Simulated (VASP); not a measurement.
# TePb (rock salt type) (Fm-3m) in VASP: a series of runs

The runs below take TePb (rock salt type) through single point, with r2SCAN.

Program: VASP 6.6.1. These are calculated values, not measurements. Logs are shortened: lines on timing, memory, paths and dates and some standing lists are left out, and cuts for length are marked.

## Step 1: The cell of the first run

The structure is cubic, space group Fm-3m (No. 225). The conventional cell has a = 6.570 Å, b = 6.570 Å, c = 6.570 Å, α = 90.00°, β = 90.00°, γ = 90.00°. Pb (site symmetry m-3m) has 6 Te at 3.29 Å within 4.3 Å. Within 4.3 Å of Te (site symmetry m-3m) lie 6 Pb at 3.29 Å.

## Step 2: Single point, r2SCAN

POSCAR reads:

```
TePb
1.0
    0.0000000000      3.2850000000      3.2850000000
    3.2850000000      0.0000000000      3.2850000000
    3.2850000000      3.2850000000      0.0000000000
Pb Te
1 1
Direct
    0.0000000000      0.0000000000      0.0000000000
    0.5000000000      0.5000000000      0.5000000000
```

INCAR.step1 reads:

```
ALGO = Normal ; EDIFF = 1E-4
ENCUT = 520 ; GGA = PE
ISMEAR = -1 ; LASPH = True
LCHARG = False ; LREAL = False
LWAVE = True ; NBANDS = 17
NELM = 80 ; PREC = Accurate
SIGMA = 0.02
```

INCAR.step2 reads:

```
ALGO = Normal ; EDIFF = 1E-7
ENCUT = 520 ; ISIF = 2
ISMEAR = -1 ; ISTART = 1
LASPH = True ; LCHARG = False
LMIXTAU = True ; LREAL = False
LWAVE = False ; METAGGA = R2SCAN
NBANDS = 17 ; NELM = 80
PREC = Accurate ; SIGMA = 0.02
```

KPOINTS reads:

```
k-points
0
Gamma
  6 6 6
```

Potentials or basis: VASP PAW PBE potentials, release 64 (Pb_d, Te).

On the command line:

```console
> cat potpaw_PBE.64/Pb_d/POTCAR potpaw_PBE.64/Te/POTCAR > POTCAR
> cp INCAR.step1 INCAR
> mpirun -np 1 vasp_std > vasp.out
> cp INCAR.step2 INCAR
> mpirun -np 1 vasp_std > vasp.out
```

OUTCAR:

```text
EDIFF = 1E-7
   ENCUT = 520
   ISIF = 2
   ISMEAR = -1
   ISTART = 1
   LASPH = True
   LREAL = False
   METAGGA = R2SCAN
   NELM = 80
   PREC = Accurate

 ion  position               nearest neighbor table
   1  0.000  0.000  0.000-   2 3.29   2 3.29   2 3.29   2 3.29   2 3.29   2 3.29
   2  0.500  0.500  0.500-   1 3.29   1 3.29   1 3.29   1 3.29   1 3.29   1 3.29

  LATTYP: Found a face centered cubic cell.
 ALAT       =     6.5700000000

  Lattice vectors:

 A1 = (   0.0000000000,   3.2850000000,   3.2850000000)
 A2 = (   3.2850000000,   0.0000000000,   3.2850000000)
 A3 = (   3.2850000000,   3.2850000000,   0.0000000000)

Analysis of symmetry for initial positions (statically):
=====================================================================
 Subroutine PRICEL returns:
 Original cell was already a primitive cell.

 Routine SETGRP: Setting up the symmetry group for a
 face centered cubic supercell.

 Subroutine GETGRP returns: Found 48 space group operations
 (whereof 48 operations were pure point group operations)
 out of a pool of 48 trial point group operations.

The static configuration has the point symmetry O_h .

Analysis of symmetry for dynamics (positions and initial velocities):
=====================================================================
 Subroutine PRICEL returns:
 Original cell was already a primitive cell.

 Routine SETGRP: Setting up the symmetry group for a
 face centered cubic supercell.

 Subroutine GETGRP returns: Found 48 space group operations
 (whereof 48 operations were pure point group operations)
 out of a pool of 48 trial point group operations.

The dynamic configuration has the point symmetry O_h .

 Subroutine INISYM returns: Found 48 space group operations
 (whereof 48 operations are pure point group operations),
 and found     1 'primitive' translations

----------------------------------------------------------------------------------------

                                     Primitive cell

  volume of cell :      70.8983

  direct lattice vectors                    reciprocal lattice vectors
     0.000000000  3.285000000  3.285000000    -0.152207002  0.152207002  0.152207002
     3.285000000  0.000000000  3.285000000     0.152207002 -0.152207002  0.152207002
     3.285000000  3.285000000  0.000000000     0.152207002  0.152207002 -0.152207002

  length of vectors
     4.645691552  4.645691552  4.645691552     0.263630260  0.263630260  0.263630260

  position of ions in fractional coordinates (direct lattice)
     0.000000000  0.000000000  0.000000000
     0.500000000  0.500000000  0.500000000

  ion indices of the primitive-cell ions
   primitive index   ion index
                 1           1
                 2           2

----------------------------------------------------------------------------------------

 KPOINTS: k-points

Automatic generation of k-mesh.
 Grid dimensions read from file:
 generate k-points for:    6    6    6

 Generating k-lattice:

  Cartesian coordinates                     Fractional coordinates (reciprocal lattice)
    -0.025367834  0.025367834  0.025367834     0.166666667  0.000000000  0.000000000
     0.025367834 -0.025367834  0.025367834     0.000000000  0.166666667  0.000000000
     0.025367834  0.025367834 -0.025367834     0.000000000  0.000000000  0.166666667

  Length of vectors
     0.043938377  0.043938377  0.043938377

  Shift w.r.t. Gamma in fractional coordinates (k-lattice)
     0.000000000  0.000000000  0.000000000

 Subroutine IBZKPT returns following result:
 ===========================================

 Found     16 irreducible k-points:

 Following reciprocal coordinates:
            Coordinates               Weight
  0.000000  0.000000  0.000000      1.000000
  0.166667  0.000000  0.000000      8.000000
  0.333333  0.000000  0.000000      8.000000
  0.500000  0.000000  0.000000      4.000000
  0.166667  0.166667  0.000000      6.000000
  0.333333  0.166667  0.000000     24.000000
[... 8 lines left out ...]
 -0.333333  0.333333  0.166667     24.000000
 -0.333333  0.500000  0.166667     12.000000
   k-points           NKPTS =     16   k-points in BZ     NKDIM =     16   number of bands    NBANDS=     17
   number of dos      NEDOS =    301   number of ions     NIONS =      2
   total plane-waves  NPLWV =  46656
   dimension x,y,z NGX =    36 NGY =   36 NGZ =   36
   dimension x,y,z NGXF=    72 NGYF=   72 NGZF=   72
   ions per type =               1   1
   NGX,Y,Z   is equivalent  to a cutoff of  12.88, 12.88, 12.88 a.u.
   NGXF,Y,Z  is equivalent  to a cutoff of  25.77, 25.77, 25.77 a.u.
 SYSTEM =  unknown system
   PREC   = accura    normal or accurate (medium, high low for compatibility)
   ISTART =      1    job   : 0-new  1-cont  2-samecut
   ICHARG =      0    charge: 1-file 2-atom 10-const
   ISPIN  =      1    spin polarized calculation?
   LNONCOLLINEAR =      F non collinear calculations
   LSORBIT =      F    spin-orbit coupling
   LASPH  =      T    aspherical Exc in radial PAW
   ENCUT  =  520.0 eV  38.22 Ry    6.18 a.u.   8.64  8.64  8.64*2*pi/ulx,y,z
   NELM   =     80;   NELMIN=  2; NELMDL=  0     # of ELM steps
   EDIFF  = 0.1E-06   stopping-criterion for ELM
   LREAL  =      F    real-space projection
   EDIFFG = 0.1E-05   stopping-criterion for IOM
   NSW    =      0    number of steps for IOM
   IBRION =     -1    ionic relax: 0-MD 1-quasi-New 2-CG
   NFREE  =      0    steps in history (QN), initial steepest desc. (CG)
   ISIF   =      2    stress and relaxation
   ISYM   =      2    0-nonsym 1-usesym 2-fastsym
   POTIM  = 0.5000    time-step for ionic-motion
   TEBEG  =    0.0;   TEEND  =   0.0 temperature during run
   PSTRESS=    0.0 pullay stress
   NELECT =      20.0000    total number of electrons
   NUPDOWN=      -1.0000    fix difference up-down
   EMIN   =  10.00;   EMAX   =-10.00  energy-range for DOS
   EFERMI =   0.00;   METHOD = LEGACY
   ISMEAR =    -1;   SIGMA  =   0.02  broadening in eV -4-tet -1-fermi 0-gaus
   EFERMI_NEDOS =   21; number of points for ismear=-14 and -15
   IALGO  =     38    algorithm
   IMIX   =      4    mixing-type and parameters
     AMIX     =   0.40;   BMIX     =  1.00
     AMIX_MAG =   1.60;   BMIX_MAG =  1.00
  volume/ion in A,a.u.               =      35.45       239.22
  Fermi-wavevector in a.u.,A,eV,Ry     =   1.073675  2.028951 15.684493  1.152778
  Thomas-Fermi vector in A             =   2.209481
   LORBIT       =      0    0 simple, 1 ext, 2 COOP (PROOUT), +10 PAW based schemes
   METAGGA = R2SCAN    functional components
   LHFCALC =     F    Hartree Fock is set to
   AEXX    =    0.0000 exact exchange contribution
   IVDW    =     0    specifies the selected vdW correction
   LEPSILON=     F    determine dielectric tensor
   LRPA    =     F    only Hartree local field effects (RPA)
 non-spin polarized calculation
  energy-cutoff  :      520.00
  volume of cell :       70.90
 maximum number of plane-waves:      1932
 NGX is ok and might be reduce to    36

 number of electron      19.9999999 magnetization

 Free energy of the ion-electron system (eV)
  ---------------------------------------------------
  ext. energy  EPLUGINS =         0.00000000
  ---------------------------------------------------
  free energy    TOTEN  =       -82.70431657 eV

  energy without entropy =      -82.70431657  energy(sigma->0) =      -82.70431657

 E-fermi :   5.2965     XC(G=0):  -9.5782

 val. band max:        4.8650161475   @ k =   0.5000   0.0000   0.0000
 cond. band min:       5.9888025447   @ k =   0.5000   0.0000   0.0000
 fundamental gap:      1.1237863972
 Fermi energy:         5.2964550444

 k-point     1 :       0.0000    0.0000    0.0000
  band No.  band energies     occupation
      1     -12.4250      2.00000
      2     -12.4250      2.00000
      3     -12.4172      2.00000
      4     -12.4172      2.00000
      5     -12.4172      2.00000
      6      -7.2212      2.00000
[... 9 lines left out ...]
     16      11.1728      0.00000
     17      12.8465      0.00000

 k-point     2 :       0.1667    0.0000    0.0000
  band No.  band energies     occupation
      1     -12.4278      2.00000
      2     -12.4278      2.00000
      3     -12.4165      2.00000
      4     -12.4140      2.00000
      5     -12.4140      2.00000
      6      -6.9899      2.00000
[... 9 lines left out ...]
     16      11.6767      0.00000
     17      14.3193      0.00000

 k-point     3 :       0.3333    0.0000    0.0000
  band No.  band energies     occupation
      1     -12.4345      2.00000
      2     -12.4345      2.00000
      3     -12.4154      2.00000
      4     -12.4067      2.00000
      5     -12.4067      2.00000
      6      -6.3633      2.00000
[... 9 lines left out ...]
     16      13.0388      0.00000
     17      16.1990      0.00000

 k-point     4 :       0.5000    0.0000    0.0000
  band No.  band energies     occupation
      1     -12.4379      2.00000
      2     -12.4379      2.00000
      3     -12.4149      2.00000
      4     -12.4030      2.00000
      5     -12.4030      2.00000
      6      -5.8399      2.00000
[... 9 lines left out ...]
     16      14.5921      0.00000
     17      14.5921      0.00000
[... 183 lines left out ...]
      1     -12.4534      2.00000
      2     -12.4268      2.00000
      3     -12.4168      2.00000
      4     -12.4045      2.00000
      5     -12.4018      2.00000
      6      -5.9211      2.00000
[... 9 lines left out ...]
     16      14.4378      0.00000
     17      14.9304      0.00000

 k-point    15 :      -0.3333    0.3333    0.1667
  band No.  band energies     occupation
      1     -12.4561      2.00000
      2     -12.4293      2.00000
      3     -12.4111      2.00000
      4     -12.4092      2.00000
      5     -12.3988      2.00000
      6      -5.5681      2.00000
[... 9 lines left out ...]
     16      15.6065      0.00000
     17      15.9003      0.00000

 k-point    16 :      -0.3333    0.5000    0.1667
  band No.  band energies     occupation
      1     -12.4671      2.00000
      2     -12.4233      2.00000
      3     -12.4180      2.00000
      4     -12.4036      2.00000
      5     -12.3960      2.00000
      6      -5.5096      2.00000
[... 9 lines left out ...]
     16      15.9671      0.00000
     17      16.8311      0.00000

------------------------ aborting loop because EDIFF is reached ----------------------------------------

  FORCE on cell =-STRESS in cart. coord.  units (eV):
  Direction    XX          YY          ZZ          XY          YZ          ZX
  --------------------------------------------------------------------------------------
  -------------------------------------------------------------------------------------
  Total       -0.2911544     -0.2911544     -0.2911544     -0.0000000      0.0000000     -0.0000000
  in kB       -6.5795752     -6.5795752     -6.5795752     -0.0000000      0.0000000     -0.0000000
  external PRESSURE =      -6.5795752 kB  Pullay stress =       0.0000000 kB

 VOLUME and BASIS-vectors are now :
 -----------------------------------------------------------------------------
  energy-cutoff  :      520.00
  volume of cell :       70.90
      direct lattice vectors                 reciprocal lattice vectors
     0.000000000  3.285000000  3.285000000    -0.152207002  0.152207002  0.152207002
     3.285000000  0.000000000  3.285000000     0.152207002 -0.152207002  0.152207002
     3.285000000  3.285000000  0.000000000     0.152207002  0.152207002 -0.152207002

 POSITION                                       TOTAL-FORCE (eV/Angst)
 -----------------------------------------------------------------------------------
      0.00000      0.00000      0.00000        -0.000000      0.000000     -0.000000
      3.28500      3.28500      3.28500         0.000000      0.000000      0.000000
 -----------------------------------------------------------------------------------
    total drift:                               -0.000000      0.000000      0.000000

  FREE ENERGIE OF THE ION-ELECTRON SYSTEM (eV)
  ---------------------------------------------------
  free  energy   TOTEN  =       -82.7043165670 eV

  energy  without entropy=      -82.7043165670  energy(sigma->0) =      -82.70431657
```

Run time: 68 s. Hardware: 1 thread of Intel Xeon Platinum 8488C (Sapphire Rapids), shared host; peak memory 0.22 GiB.

Results:

```
Free energy            : -82.7043 eV
Pressure               : -0.7 GPa
Band gap on the k mesh : 1.12 eV
```

Caveat: the PAW data sets were made with another functional, which shifts forces and pressure a little; spin-orbit coupling is left out, which moves the levels of the heavy elements. A k mesh can miss the band edges.

## Step 3: Single point, r2SCAN

POSCAR is that of step 2.

INCAR.step1 reads:

```
SYSTEM = TePb
PREC     = Accurate       ! precision mode
ENCUT    = 520            ! plane-wave cutoff, eV
ISMEAR   = -1             ! smearing method
SIGMA    = 0.02           ! smearing width, eV
LREAL    = .False.        ! projectors in reciprocal space
LASPH    = .True.         ! aspherical terms in the spheres
NELM     = 60             ! most SCF steps
NBANDS   = 17             ! bands
GGA      = PE             ! functional
ALGO     = Normal         ! electronic algorithm
EDIFF    = 1E-4           ! SCF threshold, eV
LWAVE    = .True.         ! write WAVECAR
LCHARG   = .False.        ! write CHGCAR
```

INCAR.step2 reads:

```
SYSTEM = TePb
PREC     = Accurate       ! precision mode
ENCUT    = 520            ! plane-wave cutoff, eV
EDIFF    = 1E-6           ! SCF threshold, eV
ISMEAR   = -1             ! smearing method
SIGMA    = 0.02           ! smearing width, eV
LREAL    = .False.        ! projectors in reciprocal space
LASPH    = .True.         ! aspherical terms in the spheres
NELM     = 60             ! most SCF steps
ALGO     = Normal         ! electronic algorithm
ISIF     = 2              ! what is computed and relaxed
LWAVE    = .False.        ! write WAVECAR
LCHARG   = .False.        ! write CHGCAR
METAGGA  = R2SCAN         ! meta-GGA
LMIXTAU  = .True.       
NBANDS   = 17             ! bands
ISTART   = 1
```

KPOINTS reads:

```
regular mesh
0
Gamma
  6 6 6
  0 0 0
```

Potentials or basis: VASP PAW PBE potentials, release 64 (Pb_d, Te).

On the command line:

```console
> cat potpaw_PBE.64/Pb_d/POTCAR potpaw_PBE.64/Te/POTCAR > POTCAR
> cp INCAR.step1 INCAR
> mpirun -np 1 vasp_std > vasp.out
> cp INCAR.step2 INCAR
> mpirun -np 1 vasp_std > vasp.out
```

Run time: 46 s. Hardware: 1 thread of Intel Xeon Platinum 8488C (Sapphire Rapids), shared host; peak memory 0.22 GiB.

It converged, with:

```
Free energy            : -82.7043 eV
Pressure               : -0.7 GPa
Band gap on the k mesh : 1.12 eV
```

Levels at points of the mesh, in eV from the valence-band top:
| k point | band 6 | band 7 | band 8 | band 9 | band 10 | band 11 | band 12 | band 13 | band 14 | band 15 |
| --- | --- | --- | --- | --- | --- | --- | --- | --- | --- | --- |
| (0.00, 0.00, 0.00) | -12.09 | -5.76 | -1.29 | -1.29 | -1.29 | 4.30 | 4.30 | 4.30 | 6.31 | 6.31 |
| (0.50, 0.00, 0.00) | -10.71 | -8.62 | -0.84 | -0.84 | 0.00 | 1.12 | 1.55 | 1.55 | 8.89 | 9.58 |
| (0.50, 0.50, 0.00) | -10.48 | -7.42 | -4.28 | -2.66 | -2.66 | 3.81 | 5.65 | 5.65 | 6.88 | 10.44 |

Caveat: the PAW data sets were made with another functional, which shifts forces and pressure a little; spin-orbit coupling is left out, which moves the levels of the heavy elements.
